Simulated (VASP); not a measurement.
# Bi2Se3 in VASP: single point with PBEsol+D4

Aim: the single point of Bi2Se3 with PBEsol+D4.

Everything below comes from runs of VASP 6.6.1. Logs are shortened: lines on timing, memory, paths and dates and some standing lists are left out, and cuts for length are marked.

**1. The cell of the first run**

The cell holds a slab with vacuum, 5 atoms: a = 4.166 Å, b = 4.166 Å, c = 25.220 Å, α = 90.00°, β = 90.00°, γ = 120.00°.

**2. Single point, PBEsol+D4**

Contents of INCAR:

```
  PREC = Accurate
  ENCUT = 400
  EDIFF = 1E-6
  ISMEAR = 0
  SIGMA = 0.04
  LREAL = False
  LASPH = True
  NELM = 120
  ALGO = Normal
  ISIF = 2
  LWAVE = False
  LCHARG = False
  LDIPOL = True
  IDIPOL = 3
  DIPOL = 0.5 0.5 0.565
  GGA = PS
  IVDW = 13
  NBANDS = 32
  GGA_COMPAT = False
  NELMDL = -8
```

Contents of KPOINTS:

```
regular mesh
0
Gamma
  9 9 1
```

Contents of POSCAR:

```
Bi2Se3
1.0
    0.0000000000      4.1661681265      0.0000000000
   -3.6080074340     -2.0830840633      0.0000000000
    0.0000000000      0.0000000000     25.2200000000
Se Bi
3 2
Direct
    0.0000000000      0.6666666667      0.4299932881
    0.3333333359      0.3333333305      0.5644886535
    0.6666666632     -0.0000000117      0.6995870006
    0.6666666652      0.0000000037      0.4904207804
   -0.0000000059      0.6666666533      0.6391691795
```

Potentials or basis: VASP PAW PBE potentials, release 64 (Se, Bi_d).

Command:

```bash
> cat potpaw_PBE.64/Se/POTCAR potpaw_PBE.64/Bi_d/POTCAR > POTCAR
> mpirun -np 1 vasp_std > vasp.out
```

OUTCAR:

```text
PREC = Accurate
   ENCUT = 400
   EDIFF = 1E-6
   ISMEAR = 0
   LREAL = False
   LASPH = True
   NELM = 120
   ISIF = 2
   GGA = PS
   IVDW = 13
   NELMDL = -8

 ion  position               nearest neighbor table
   1  0.000  0.667  0.430-   4 2.85   4 2.85   4 2.85
   2  0.333  0.333  0.564-   4 3.05   4 3.05   4 3.05   5 3.05   5 3.05   5 3.05
   3  0.667  1.000  0.700-   5 2.85   5 2.85   5 2.85
   4  0.667  0.000  0.490-   1 2.85   1 2.85   1 2.85   2 3.05   2 3.05   2 3.05
   5  1.000  0.667  0.639-   3 2.85   3 2.85   3 2.85   2 3.05   2 3.05   2 3.05

  LATTYP: Found a hexagonal cell.
 ALAT       =     4.1661681265
 C/A-ratio  =     6.0535243020

  Lattice vectors:

 A1 = (   0.0000000000,   4.1661681265,   0.0000000000)
 A2 = (  -3.6080074340,  -2.0830840633,   0.0000000000)
 A3 = (   0.0000000000,   0.0000000000,  25.2200000000)

Analysis of symmetry for initial positions (statically):
=====================================================================
 Subroutine PRICEL returns:
 Original cell was already a primitive cell.

 Routine SETGRP: Setting up the symmetry group for a
 hexagonal supercell.

 Subroutine GETGRP returns: Found  6 space group operations
 (whereof  1 operations were pure point group operations)
 out of a pool of 24 trial point group operations.

The static configuration has the point symmetry C_1 .
 The point group associated with its full space group is C_3v.

Analysis of symmetry for dynamics (positions and initial velocities):
=====================================================================
 Subroutine PRICEL returns:
 Original cell was already a primitive cell.

 Routine SETGRP: Setting up the symmetry group for a
 hexagonal supercell.

 Subroutine GETGRP returns: Found  6 space group operations
 (whereof  1 operations were pure point group operations)
 out of a pool of 24 trial point group operations.

The dynamic configuration has the point symmetry C_1 .
 The point group associated with its full space group is C_3v.

 Subroutine INISYM returns: Found  6 space group operations
 (whereof  1 operations are pure point group operations),
 and found     1 'primitive' translations

----------------------------------------------------------------------------------------

                                     Primitive cell

  volume of cell :     379.0961

  direct lattice vectors                    reciprocal lattice vectors
     0.000000000  4.166168126  0.000000000    -0.138580646  0.240028719  0.000000000
    -3.608007434 -2.083084063  0.000000000    -0.277161291  0.000000000  0.000000000
     0.000000000  0.000000000 25.220000000     0.000000000  0.000000000  0.039651071

  length of vectors
     4.166168126  4.166168127 25.220000000     0.277161291  0.277161291  0.039651071

  position of ions in fractional coordinates (direct lattice)
     0.000000000  0.666666667  0.429993288
     0.333333336  0.333333330  0.564488653
     0.666666663  0.999999988  0.699587001
     0.666666665  0.000000004  0.490420780
     0.999999994  0.666666653  0.639169180

  ion indices of the primitive-cell ions
   primitive index   ion index
                 1           1
                 2           2
                 3           3
                 4           4
                 5           5

----------------------------------------------------------------------------------------

 KPOINTS: regular mesh

Automatic generation of k-mesh.
 Grid dimensions read from file:
 generate k-points for:    9    9    1

 Generating k-lattice:

  Cartesian coordinates                     Fractional coordinates (reciprocal lattice)
    -0.015397850  0.026669858  0.000000000     0.111111111  0.000000000  0.000000000
    -0.030795699  0.000000000  0.000000000     0.000000000  0.111111111  0.000000000
     0.000000000  0.000000000  0.039651071     0.000000000  0.000000000  1.000000000

  Length of vectors
     0.030795699  0.030795699  0.039651071

  Shift w.r.t. Gamma in fractional coordinates (k-lattice)
     0.000000000  0.000000000  0.000000000

 Subroutine IBZKPT returns following result:
 ===========================================

 Found     12 irreducible k-points:

 Following reciprocal coordinates:
            Coordinates               Weight
  0.000000  0.000000  0.000000      1.000000
  0.111111  0.000000  0.000000      6.000000
  0.222222  0.000000  0.000000      6.000000
  0.333333  0.000000  0.000000      6.000000
  0.444444  0.000000  0.000000      6.000000
  0.111111  0.111111  0.000000      6.000000
  0.222222  0.111111  0.000000     12.000000
  0.333333  0.111111  0.000000     12.000000
  0.444444  0.111111  0.000000      6.000000
  0.222222  0.222222  0.000000      6.000000
  0.333333  0.222222  0.000000     12.000000
  0.333333  0.333333  0.000000      2.000000
   k-points           NKPTS =     12   k-points in BZ     NKDIM =     12   number of bands    NBANDS=     32
   number of dos      NEDOS =    301   number of ions     NIONS =      5
   total plane-waves  NPLWV = 131712
   dimension x,y,z NGX =    28 NGY =   28 NGZ =  168
   dimension x,y,z NGXF=    56 NGYF=   56 NGZF=  336
   ions per type =               3   2
   NGX,Y,Z   is equivalent  to a cutoff of  11.17, 11.17, 11.07 a.u.
   NGXF,Y,Z  is equivalent  to a cutoff of  22.35, 22.35, 22.15 a.u.
 SYSTEM =  unknown system
   PREC   = accura    normal or accurate (medium, high low for compatibility)
   ISTART =      0    job   : 0-new  1-cont  2-samecut
   ICHARG =      2    charge: 1-file 2-atom 10-const
   ISPIN  =      1    spin polarized calculation?
   LNONCOLLINEAR =      F non collinear calculations
   LSORBIT =      F    spin-orbit coupling
   LASPH  =      T    aspherical Exc in radial PAW
   ENCUT  =  400.0 eV  29.40 Ry    5.42 a.u.   6.79  6.79 41.13*2*pi/ulx,y,z
   NELM   =    120;   NELMIN=  2; NELMDL= -8     # of ELM steps
   EDIFF  = 0.1E-05   stopping-criterion for ELM
   LREAL  =      F    real-space projection
   EDIFFG = 0.1E-04   stopping-criterion for IOM
   NSW    =      0    number of steps for IOM
   IBRION =     -1    ionic relax: 0-MD 1-quasi-New 2-CG
   NFREE  =      0    steps in history (QN), initial steepest desc. (CG)
   ISIF   =      2    stress and relaxation
   ISYM   =      2    0-nonsym 1-usesym 2-fastsym
   POTIM  = 0.5000    time-step for ionic-motion
   TEBEG  =    0.0;   TEEND  =   0.0 temperature during run
   PSTRESS=    0.0 pullay stress
   NELECT =      48.0000    total number of electrons
   NUPDOWN=      -1.0000    fix difference up-down
   EMIN   =  10.00;   EMAX   =-10.00  energy-range for DOS
   EFERMI =   0.00;   METHOD = LEGACY
   ISMEAR =     0;   SIGMA  =   0.04  broadening in eV -4-tet -1-fermi 0-gaus
   EFERMI_NEDOS =   21; number of points for ismear=-14 and -15
   IALGO  =     38    algorithm
   IMIX   =      4    mixing-type and parameters
     AMIX     =   0.40;   BMIX     =  1.00
     AMIX_MAG =   1.60;   BMIX_MAG =  1.00
  volume/ion in A,a.u.               =      75.82       511.65
  Fermi-wavevector in a.u.,A,eV,Ry     =   0.822064  1.553475  9.194664  0.675789
  Thomas-Fermi vector in A             =   1.933333
   LORBIT       =      0    0 simple, 1 ext, 2 COOP (PROOUT), +10 PAW based schemes
   GGA     = PS    functional components
   LHFCALC =     F    Hartree Fock is set to
   AEXX    =    0.0000 exact exchange contribution
   IVDW    =    13    specifies the selected vdW correction
   LEPSILON=     F    determine dielectric tensor
   LRPA    =     F    only Hartree local field effects (RPA)
 non-spin polarized calculation
 Gauss-broadening in eV      SIGMA  =   0.04
  energy-cutoff  :      400.00
  volume of cell :      379.10
 maximum number of plane-waves:      6920
 NGX is ok and might be reduce to    28
   NGX = 13   NGY = 13   NGZ = 83

 dipolmoment           0.000000      0.000000      0.003189 electrons x Angstroem

 number of electron      48.0000001 magnetization

 dipolmoment           0.000000      0.000000     -0.002036 electrons x Angstroem

 Free energy of the ion-electron system (eV)
  ---------------------------------------------------
  ext. energy  EPLUGINS =         0.00000000
  ---------------------------------------------------
  free energy    TOTEN  =       -21.93299042 eV

  energy without entropy =      -21.93299042  energy(sigma->0) =      -21.93299042

 E-fermi :  -1.9431     XC(G=0):  -4.0264

 val. band max:       -2.1782505295   @ k =   0.2222   0.0000   0.0000
 cond. band min:      -1.5185895786   @ k =   0.0000   0.0000   0.0000
 fundamental gap:      0.6596609509
 Fermi energy:        -1.9430823266

 k-point     1 :       0.0000    0.0000    0.0000
  band No.  band energies     occupation
      1     -24.6436      2.00000
      2     -24.6436      2.00000
      3     -24.6387      2.00000
      4     -24.6265      2.00000
      5     -24.6265      2.00000
      6     -24.6238      2.00000
[... 24 lines left out ...]
     31       3.4012      0.00000
     32       3.4714      0.00000

 k-point     2 :       0.1111    0.0000    0.0000
  band No.  band energies     occupation
      1     -24.6457      2.00000
      2     -24.6411      2.00000
      3     -24.6368      2.00000
      4     -24.6280      2.00000
      5     -24.6263      2.00000
      6     -24.6258      2.00000
[... 24 lines left out ...]
     31       3.5450      0.00000
     32       3.5930      0.00000

 k-point     3 :       0.2222    0.0000    0.0000
  band No.  band energies     occupation
      1     -24.6516      2.00000
      2     -24.6364      2.00000
      3     -24.6344      2.00000
      4     -24.6313      2.00000
      5     -24.6287      2.00000
      6     -24.6244      2.00000
[... 24 lines left out ...]
     31       3.1672      0.00000
     32       3.9410      0.00000

 k-point     4 :       0.3333    0.0000    0.0000
  band No.  band energies     occupation
      1     -24.6590      2.00000
      2     -24.6395      2.00000
      3     -24.6356      2.00000
      4     -24.6348      2.00000
      5     -24.6238      2.00000
      6     -24.6187      2.00000
[... 24 lines left out ...]
     31       2.7550      0.00000
     32       4.4585      0.00000

 k-point     5 :       0.4444    0.0000    0.0000
  band No.  band energies     occupation
      1     -24.6641      2.00000
      2     -24.6442      2.00000
      3     -24.6376      2.00000
      4     -24.6349      2.00000
      5     -24.6207      2.00000
      6     -24.6163      2.00000
[... 24 lines left out ...]
     31       3.1475      0.00000
     32       4.7403      0.00000

 k-point     6 :       0.1111    0.1111    0.0000
  band No.  band energies     occupation
      1     -24.6487      2.00000
      2     -24.6393      2.00000
      3     -24.6334      2.00000
      4     -24.6298      2.00000
      5     -24.6286      2.00000
      6     -24.6250      2.00000
[... 24 lines left out ...]
     31       3.6309      0.00000
     32       3.7698      0.00000

 k-point     7 :       0.2222    0.1111    0.0000
  band No.  band energies     occupation
      1     -24.6543      2.00000
      2     -24.6376      2.00000
      3     -24.6350      2.00000
      4     -24.6323      2.00000
      5     -24.6283      2.00000
      6     -24.6205      2.00000
[... 24 lines left out ...]
     31       3.1563      0.00000
     32       4.1353      0.00000

 k-point     8 :       0.3333    0.1111    0.0000
  band No.  band energies     occupation
      1     -24.6600      2.00000
      2     -24.6408      2.00000
      3     -24.6365      2.00000
      4     -24.6349      2.00000
      5     -24.6230      2.00000
      6     -24.6171      2.00000
[... 24 lines left out ...]
     31       2.9499      0.00000
     32       4.7194      0.00000

 k-point     9 :       0.4444    0.1111    0.0000
  band No.  band energies     occupation
      1     -24.6624      2.00000
      2     -24.6428      2.00000
      3     -24.6366      2.00000
      4     -24.6361      2.00000
      5     -24.6203      2.00000
      6     -24.6168      2.00000
[... 24 lines left out ...]
     31       3.1539      0.00000
     32       4.9032      0.00000

 k-point    10 :       0.2222    0.2222    0.0000
  band No.  band energies     occupation
      1     -24.6558      2.00000
      2     -24.6406      2.00000
      3     -24.6351      2.00000
      4     -24.6308      2.00000
      5     -24.6282      2.00000
      6     -24.6194      2.00000
[... 24 lines left out ...]
     31       3.7922      0.00000
     32       3.8411      0.00000

 k-point    11 :       0.3333    0.2222    0.0000
  band No.  band energies     occupation
      1     -24.6565      2.00000
      2     -24.6426      2.00000
      3     -24.6361      2.00000
      4     -24.6308      2.00000
      5     -24.6231      2.00000
      6     -24.6206      2.00000
[... 24 lines left out ...]
     31       3.5797      0.00000
     32       5.0576      0.00000

 k-point    12 :       0.3333    0.3333    0.0000
  band No.  band energies     occupation
      1     -24.6528      2.00000
      2     -24.6463      2.00000
      3     -24.6338      2.00000
      4     -24.6244      2.00000
      5     -24.6239      2.00000
      6     -24.6226      2.00000
[... 24 lines left out ...]
     31       4.9115      0.00000
     32       4.9165      0.00000

------------------------ aborting loop because EDIFF is reached ----------------------------------------

 vacuum level on the upper side and lower side of the slab       (xc-potential included)        -0.173        -0.150

  DFT-D4 for vdW energy calculation

  Edisp (eV):   -0.96358

  FORCE on cell =-STRESS in cart. coord.  units (eV):
  Direction    XX          YY          ZZ          XY          YZ          ZX
  --------------------------------------------------------------------------------------
  -------------------------------------------------------------------------------------
  Total      -1.52831    -1.52831     0.19284    -0.00000     0.00000     0.00000
  in kB      -6.45911    -6.45911     0.81499    -0.00000     0.00000     0.00000
  external pressure =       -4.03 kB  Pullay stress =        0.00 kB

 VOLUME and BASIS-vectors are now :
 -----------------------------------------------------------------------------
  energy-cutoff  :      400.00
  volume of cell :      379.10
      direct lattice vectors                 reciprocal lattice vectors
     0.000000000  4.166168126  0.000000000    -0.138580646  0.240028719  0.000000000
    -3.608007434 -2.083084063  0.000000000    -0.277161291  0.000000000  0.000000000
     0.000000000  0.000000000 25.220000000     0.000000000  0.000000000  0.039651071

 POSITION                                       TOTAL-FORCE (eV/Angst)
 -----------------------------------------------------------------------------------
     -2.40534     -1.38872     10.84443        -0.000000     -0.000000     -0.045612
     -1.20267      0.69436     14.23640        -0.000000     -0.000000      0.051383
     -3.60801      0.69436     17.64358        -0.000000     -0.000000      0.039371
     -0.00000      2.77745     12.36841         0.000000      0.000000     -0.015653
     -2.40534      2.77745     16.11985         0.000000     -0.000000     -0.029489
 -----------------------------------------------------------------------------------
    total drift:                               -0.000050      0.000004      0.001289

  FREE ENERGIE OF THE ION-ELECTRON SYSTEM (eV)
  ---------------------------------------------------
  free  energy   TOTEN  =       -22.8965686502 eV

  energy  without entropy=      -22.8965686502  energy(sigma->0) =      -22.89656865

 vacuum level on the upper side and lower side of the slab         3.678         3.701
```

Run time: 3.9 min. Hardware: 1 thread of Intel Xeon 8481C, shared host; peak memory 0.39 GiB.

What came out:

* Free energy: -22.8966 eV
* Largest force: 0.051 eV/Å
* Band gap on the k mesh: 0.66 eV (least direct gap 1.13 eV)
* Dispersion energy per atom: -0.193 eV

Forces in eV/Å, atoms in the order of the input:
```
Se   0.000  0.000 -0.046
Se   0.000  0.000  0.051
Se   0.000  0.000  0.039
Bi   0.000  0.000 -0.016
Bi   0.000  0.000 -0.029
```

Caveat: the PAW data sets were made with another functional, which shifts forces and pressure a little; spin-orbit coupling is left out, which moves the levels of the heavy elements.
